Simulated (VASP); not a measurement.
# Al2O3 (P-6m2) in VASP: a series of runs

Al2O3 is run at these levels: revPBE+D4, RPBE; tasks: single point.

Program: VASP 6.6.1. These are calculated values, not measurements. Logs are shortened: lines on timing, memory, paths and dates and some standing lists are left out, and cuts for length are marked.

## 1. The cell of the first run

It takes space group P-6m2 (No. 187, hexagonal). Conventional cell: a = 2.861 Å, b = 2.861 Å, c = 7.157 Å, α = 90.00°, β = 90.00°, γ = 120.00°. Within 2.4 Å of Al (site symmetry 3m) lie 6 O at 1.79 to 2.16 Å. O (site symmetry 3m) has 3 Al at 1.79 Å within 2.4 Å. Within 2.9 Å of O (site symmetry -6m2) lie 6 Al at 2.16 Å and 12 O at 2.65 to 2.86 Å.

## 2. Single point, revPBE+D4

Input file INCAR:

```
SYSTEM = Al2O3
ALGO     = Normal         ! electronic algorithm
EDIFF    = 1E-6           ! SCF threshold, eV
ENCUT    = 1340           ! plane-wave cutoff, eV
GGA      = RE             ! functional
GGA_COMPAT= .False.      
ISIF     = 2              ! what is computed and relaxed
ISMEAR   = -1             ! smearing method
IVDW     = 13             ! dispersion correction
LASPH    = .True.         ! aspherical terms in the spheres
LCHARG   = .False.        ! write CHGCAR
LREAL    = .False.        ! projectors in reciprocal space
LWAVE    = .False.        ! write WAVECAR
NBANDS   = 20             ! bands
NELM     = 120            ! most SCF steps
PREC     = Accurate       ! precision mode
SIGMA    = 0.05           ! smearing width, eV
```

Input file KPOINTS:

```
k-points
0
Gamma
  11 11 3
  0 0 0
```

Input file POSCAR:

```
Al2O3
1.0
    2.8611203574      0.0000000000      0.0000000000
   -1.4305601787      2.4778029128      0.0000000000
    0.0000000000      0.0000000000      7.1566814145
Al O
2 3
Direct
    0.0000000000      0.0000000000      0.8060054561
    0.0000000000      0.0000000000      0.1939945439
    0.3333333333      0.6666666667      0.7103216739
    0.6666666667      0.3333333333      0.0000000000
    0.3333333333      0.6666666667      0.2896783261
```

Potentials or basis: VASP PAW PBE potentials, release 64 (Al, O_h).

Run with:

```
$ cat potpaw_PBE.64/Al/POTCAR potpaw_PBE.64/O_h/POTCAR > POTCAR
$ mpirun -np 1 vasp_std > vasp.out
```

OUTCAR:

```text
SYSTEM = Al2O3
   EDIFF = 1E-6
   ENCUT = 1340
   GGA = RE
   ISIF = 2
   ISMEAR = -1
   IVDW = 13
   LASPH = .True.
   LREAL = .False.
   NELM = 120
   PREC = Accurate

 ion  position               nearest neighbor table
   1  0.000  0.000  0.806-   3 1.79   3 1.79   3 1.79   4 2.16   4 2.16   4 2.16   2 2.78
   2  0.000  0.000  0.194-   5 1.79   5 1.79   5 1.79   4 2.16   4 2.16   4 2.16   1 2.78
   3  0.333  0.667  0.710-   1 1.79   1 1.79   1 1.79
   4  0.667  0.333  0.000-   1 2.16   2 2.16   1 2.16   2 2.16   1 2.16   2 2.16
   5  0.333  0.667  0.290-   2 1.79   2 1.79   2 1.79

  LATTYP: Found a hexagonal cell.
 ALAT       =     2.8611203574
 C/A-ratio  =     2.5013562942

  Lattice vectors:

 A1 = (   2.8611203574,   0.0000000000,   0.0000000000)
 A2 = (  -1.4305601787,   2.4778029128,   0.0000000000)
 A3 = (   0.0000000000,   0.0000000000,   7.1566814145)

Analysis of symmetry for initial positions (statically):
=====================================================================
 Subroutine PRICEL returns:
 Original cell was already a primitive cell.

 Routine SETGRP: Setting up the symmetry group for a
 hexagonal supercell.

 Subroutine GETGRP returns: Found 12 space group operations
 (whereof 12 operations were pure point group operations)
 out of a pool of 24 trial point group operations.

The static configuration has the point symmetry D_3h.

Analysis of symmetry for dynamics (positions and initial velocities):
=====================================================================
 Subroutine PRICEL returns:
 Original cell was already a primitive cell.

 Routine SETGRP: Setting up the symmetry group for a
 hexagonal supercell.

 Subroutine GETGRP returns: Found 12 space group operations
 (whereof 12 operations were pure point group operations)
 out of a pool of 24 trial point group operations.

The dynamic configuration has the point symmetry D_3h.

 Subroutine INISYM returns: Found 12 space group operations
 (whereof 12 operations are pure point group operations),
 and found     1 'primitive' translations

----------------------------------------------------------------------------------------

                                     Primitive cell

  volume of cell :      50.7358

  direct lattice vectors                    reciprocal lattice vectors
     2.861120357  0.000000000  0.000000000     0.349513434  0.201791675  0.000000000
    -1.430560179  2.477802913  0.000000000     0.000000000  0.403583350  0.000000000
     0.000000000  0.000000000  7.156681415     0.000000000  0.000000000  0.139729568

  length of vectors
     2.861120357  2.861120357  7.156681415     0.403583350  0.403583350  0.139729568

  position of ions in fractional coordinates (direct lattice)
     0.000000000  0.000000000  0.806005456
     0.000000000  0.000000000  0.193994544
     0.333333333  0.666666667  0.710321674
     0.666666667  0.333333333  0.000000000
     0.333333333  0.666666667  0.289678326

  ion indices of the primitive-cell ions
   primitive index   ion index
                 1           1
                 2           2
                 3           3
                 4           4
                 5           5

----------------------------------------------------------------------------------------

 KPOINTS: k-points

Automatic generation of k-mesh.
 Grid dimensions read from file:
 generate k-points for:   11   11    3

 Generating k-lattice:

  Cartesian coordinates                     Fractional coordinates (reciprocal lattice)
     0.031773949  0.018344698  0.000000000     0.090909091  0.000000000  0.000000000
     0.000000000  0.036689395  0.000000000     0.000000000  0.090909091  0.000000000
     0.000000000  0.000000000  0.046576523     0.000000000  0.000000000  0.333333333

  Length of vectors
     0.036689395  0.036689395  0.046576523

  Shift w.r.t. Gamma in fractional coordinates (k-lattice)
     0.000000000  0.000000000  0.000000000

 Subroutine IBZKPT returns following result:
 ===========================================

 Found     32 irreducible k-points:

 Following reciprocal coordinates:
            Coordinates               Weight
  0.000000  0.000000  0.000000      1.000000
  0.090909  0.000000  0.000000      6.000000
  0.181818 -0.000000  0.000000      6.000000
  0.272727  0.000000  0.000000      6.000000
  0.363636  0.000000  0.000000      6.000000
  0.454545  0.000000  0.000000      6.000000
[... 16 lines left out ...]
  0.090909  0.090909  0.333333     12.000000
  0.181818  0.090909  0.333333     24.000000
 [... further k-points ...]
   k-points           NKPTS =     32   k-points in BZ     NKDIM =     32   number of bands    NBANDS=     20
   number of dos      NEDOS =    301   number of ions     NIONS =      5
   total plane-waves  NPLWV = 116640
   dimension x,y,z NGX =    36 NGY =   36 NGZ =   90
   dimension x,y,z NGXF=    72 NGYF=   72 NGZF=  180
   ions per type =               2   3
   NGX,Y,Z   is equivalent  to a cutoff of  20.92, 20.92, 20.91 a.u.
   NGXF,Y,Z  is equivalent  to a cutoff of  41.84, 41.84, 41.81 a.u.
 SYSTEM =  Al2O3
   PREC   = accura    normal or accurate (medium, high low for compatibility)
   ISTART =      0    job   : 0-new  1-cont  2-samecut
   ICHARG =      2    charge: 1-file 2-atom 10-const
   ISPIN  =      1    spin polarized calculation?
   LNONCOLLINEAR =      F non collinear calculations
   LSORBIT =      F    spin-orbit coupling
   LASPH  =      T    aspherical Exc in radial PAW
   ENCUT  = 1340.0 eV  98.49 Ry    9.92 a.u.   8.54  8.54 21.36*2*pi/ulx,y,z
   NELM   =    120;   NELMIN=  2; NELMDL= -5     # of ELM steps
   EDIFF  = 0.1E-05   stopping-criterion for ELM
   LREAL  =      F    real-space projection
[... 7 lines left out ...]
   TEBEG  =    0.0;   TEEND  =   0.0 temperature during run
   PSTRESS=    0.0 pullay stress
   NELECT =      24.0000    total number of electrons
   NUPDOWN=      -1.0000    fix difference up-down
   EMIN   =  10.00;   EMAX   =-10.00  energy-range for DOS
   EFERMI =   0.00;   METHOD = LEGACY
   ISMEAR =    -1;   SIGMA  =   0.05  broadening in eV -4-tet -1-fermi 0-gaus
   EFERMI_NEDOS =   21; number of points for ismear=-14 and -15
   IALGO  =     38    algorithm
   IMIX   =      4    mixing-type and parameters
     AMIX     =   0.40;   BMIX     =  1.00
     AMIX_MAG =   1.60;   BMIX_MAG =  1.00
  volume/ion in A,a.u.               =      10.15        68.48
  Fermi-wavevector in a.u.,A,eV,Ry     =   1.275578  2.410493 22.138033  1.627099
  Thomas-Fermi vector in A             =   2.408282
   LORBIT       =      0    0 simple, 1 ext, 2 COOP (PROOUT), +10 PAW based schemes
   GGA     = RE    functional components
   LHFCALC =     F    Hartree Fock is set to
   AEXX    =    0.0000 exact exchange contribution
   IVDW    =    13    specifies the selected vdW correction
   LEPSILON=     F    determine dielectric tensor
   LRPA    =     F    only Hartree local field effects (RPA)
 non-spin polarized calculation
  energy-cutoff  :     1340.00
  volume of cell :       50.74
 maximum number of plane-waves:      5695
 NGX is ok and might be reduce to    36

 number of electron      24.0000000 magnetization

 Free energy of the ion-electron system (eV)
  ---------------------------------------------------
  ext. energy  EPLUGINS =         0.00000000
  ---------------------------------------------------
  free energy    TOTEN  =       -34.83622682 eV

  energy without entropy =      -34.83622682  energy(sigma->0) =      -34.83622682

 E-fermi :   5.7755     XC(G=0): -10.2812

 val. band max:        4.6869000647   @ k =   0.0909   0.0909   0.0000
 cond. band min:       9.3097610951   @ k =   0.0000   0.0000   0.0000
 fundamental gap:      4.6228610304
 Fermi energy:         5.7755149294

 k-point     1 :       0.0000    0.0000    0.0000
  band No.  band energies     occupation
      1     -14.5088      2.00000
      2     -13.3252      2.00000
      3     -12.2843      2.00000
      4      -0.5822      2.00000
      5       1.8961      2.00000
      6       2.9328      2.00000
[... 12 lines left out ...]
     19      19.5629      0.00000
     20      19.8450      0.00000

 k-point     2 :       0.0909    0.0000    0.0000
  band No.  band energies     occupation
      1     -14.4058      2.00000
      2     -13.2484      2.00000
      3     -12.2448      2.00000
      4      -0.5317      2.00000
      5       1.7361      2.00000
      6       2.6825      2.00000
[... 12 lines left out ...]
     19      19.4490      0.00000
     20      19.8030      0.00000

 k-point     3 :       0.1818   -0.0000    0.0000
  band No.  band energies     occupation
      1     -14.1106      2.00000
      2     -13.0345      2.00000
      3     -12.1440      2.00000
      4      -0.4502      2.00000
      5       1.0337      2.00000
      6       1.9898      2.00000
[... 12 lines left out ...]
     19      19.0265      0.00000
     20      20.2044      0.00000

 k-point     4 :       0.2727    0.0000    0.0000
  band No.  band energies     occupation
      1     -13.6685      2.00000
      2     -12.7352      2.00000
      3     -12.0336      2.00000
      4      -0.5728      2.00000
      5      -0.0528      2.00000
      6       1.1051      2.00000
[... 12 lines left out ...]
     19      18.9530      0.00000
     20      19.8814      0.00000

 k-point     5 :       0.3636    0.0000    0.0000
  band No.  band energies     occupation
      1     -13.1652      2.00000
      2     -12.4367      2.00000
      3     -11.9895      2.00000
      4      -1.0316      2.00000
      5      -0.9851      2.00000
      6       0.3752      2.00000
[... 12 lines left out ...]
     19      19.3795      0.00000
     20      19.5451      0.00000

 k-point     6 :       0.4545    0.0000    0.0000
  band No.  band energies     occupation
      1     -12.7572      2.00000
      2     -12.2466      2.00000
      3     -12.0513      2.00000
      4      -1.5967      2.00000
      5      -1.3241      2.00000
      6      -0.0340      2.00000
[... 12 lines left out ...]
     19      19.0656      0.00000
     20      19.7245      0.00000

 k-point     7 :       0.0909    0.0909    0.0000
  band No.  band energies     occupation
      1     -14.2065      2.00000
      2     -13.1029      2.00000
      3     -12.1745      2.00000
      4      -0.4628      2.00000
      5       1.3289      2.00000
      6       2.1312      2.00000
[... 12 lines left out ...]
     19      19.0353      0.00000
     20      20.1496      0.00000
[... 277 lines left out ...]
 k-point    20 :       0.2727    0.0000    0.3333
  band No.  band energies     occupation
      1     -13.6497      2.00000
      2     -12.7919      2.00000
      3     -11.9928      2.00000
      4      -0.6174      2.00000
      5       0.0114      2.00000
      6       1.1908      2.00000
[... 12 lines left out ...]
     19      18.3210      0.00000
     20      19.9724      0.00000

 k-point    21 :       0.3636    0.0000    0.3333
  band No.  band energies     occupation
      1     -13.1476      2.00000
      2     -12.4893      2.00000
      3     -11.9536      2.00000
      4      -1.0377      2.00000
      5      -0.9849      2.00000
      6       0.4794      2.00000
[... 12 lines left out ...]
     19      18.7653      0.00000
     20      19.8569      0.00000

 k-point    22 :       0.4545    0.0000    0.3333
  band No.  band energies     occupation
      1     -12.7415      2.00000
      2     -12.2969      2.00000
      3     -12.0169      2.00000
      4      -1.5604      2.00000
      5      -1.3880      2.00000
      6       0.0749      2.00000
[... 12 lines left out ...]
     19      19.3091      0.00000
     20      19.7587      0.00000

 k-point    23 :       0.0909    0.0909    0.3333
  band No.  band energies     occupation
      1     -14.1868      2.00000
      2     -13.1644      2.00000
      3     -12.1274      2.00000
      4      -0.5851      2.00000
      5       1.5346      2.00000
      6       2.1424      2.00000
[... 12 lines left out ...]
     19      18.9480      0.00000
     20      19.9869      0.00000

 k-point    24 :       0.1818    0.0909    0.3333
  band No.  band energies     occupation
      1     -13.8179      2.00000
      2     -12.9038      2.00000
      3     -12.0250      2.00000
      4      -0.5294      2.00000
      5       0.5727      2.00000
      6       1.3286      2.00000
[... 12 lines left out ...]
     19      18.2530      0.00000
     20      19.8518      0.00000

 [... further k-points ...]

------------------------ aborting loop because EDIFF is reached ----------------------------------------

  DFT-D4 for vdW energy calculation

  Edisp (eV):   -2.27419

  FORCE on cell =-STRESS in cart. coord.  units (eV):
  Direction    XX          YY          ZZ          XY          YZ          ZX
  --------------------------------------------------------------------------------------
  -------------------------------------------------------------------------------------
  Total      -0.22407    -0.22407    -0.16963     0.00000    -0.00000     0.00000
  in kB      -7.07588    -7.07588    -5.35678     0.00000    -0.00000     0.00000
  external pressure =       -6.50 kB  Pullay stress =        0.00 kB

 VOLUME and BASIS-vectors are now :
 -----------------------------------------------------------------------------
  energy-cutoff  :     1340.00
  volume of cell :       50.74
      direct lattice vectors                 reciprocal lattice vectors
     2.861120357  0.000000000  0.000000000     0.349513434  0.201791675  0.000000000
    -1.430560179  2.477802913  0.000000000     0.000000000  0.403583350  0.000000000
     0.000000000  0.000000000  7.156681415     0.000000000  0.000000000  0.139729568

 POSITION                                       TOTAL-FORCE (eV/Angst)
 -----------------------------------------------------------------------------------
      0.00000      0.00000      5.76832        -0.000000     -0.000000     -0.028295
      0.00000      0.00000      1.38836        -0.000000     -0.000000      0.028295
     -0.00000      1.65187      5.08355         0.000000     -0.000000      0.038384
      1.43056      0.82593      0.00000         0.000000     -0.000000     -0.000000
     -0.00000      1.65187      2.07314        -0.000000      0.000000     -0.038384
 -----------------------------------------------------------------------------------
    total drift:                                0.000000     -0.000000      0.000000

  FREE ENERGIE OF THE ION-ELECTRON SYSTEM (eV)
  ---------------------------------------------------
  free  energy   TOTEN  =       -37.1104141850 eV

  energy  without entropy=      -37.1104141850  energy(sigma->0) =      -37.11041418
```

Run time: 2.4 min. Hardware: 1 thread of Intel Xeon Platinum 8259CL at 2.50GHz (Skylake/Cascade Lake), shared host; peak memory 0.37 GiB.

Results:

| Quantity | Value |
| --- | --- |
| Free energy | -37.1104 eV |
| Pressure | -0.7 GPa |
| Largest force | 0.038 eV/Å |
| Band gap on the k mesh | 4.62 eV (least direct gap 4.73 eV) |
| Dispersion energy per atom | -0.455 eV |

Forces on the atoms (eV/Å):
```
Al   0.000  0.000 -0.028
Al   0.000  0.000  0.028
O    0.000  0.000  0.038
O    0.000  0.000  0.000
O    0.000  0.000 -0.038
```

Levels at points of the mesh, in eV from the valence-band top:
```
           k point  band 10  band 11  band 12  band 13  band 14  band 15
(0.00, 0.00, 0.00)    -0.86    -0.86    -0.10     4.62     7.64     8.54
```

Caveat: the PAW data sets were made with another functional, which shifts forces and pressure a little. A k mesh can miss the band edges.

(Part 1 of 2 ends here.)
